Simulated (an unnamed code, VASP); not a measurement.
**One calculation of RbCl, two programs**

```
CELL_PARAMETERS angstrom
0.00000 3.37636 3.37636
3.37636 0.00000 3.37636
3.37636 3.37636 0.00000
ATOMIC_POSITIONS crystal
Rb 0.00000 0.00000 0.00000
Cl 0.50000 0.50000 0.50000
```

Alike in both runs: task single point; functional PBE; k mesh 6 × 6 × 6; occupations gaussian, width 0.1 eV; no spin polarisation.

|  | VASP | unnamed code |
| --- | --- | --- |
| version | VASP 6.6.1 | unnamed code |
| potentials or method | VASP PAW PBE potentials, release 64 (Rb_sv, Cl), cutoff 500 eV | scalar-relativistic, plane waves, PAW |
| valence electrons in the cell | 16 | 16 |

|  | VASP | unnamed code | unnamed code less VASP |
| --- | --- | --- | --- |
| gap on the k mesh at the Fermi level (eV) | 4.76 | 4.76 | +0.002 |
| least direct gap on the mesh (eV) | 4.76 | 4.76 | +0.002 |
| pressure (GPa) | -0.3 | -0.3 | +0.01 |
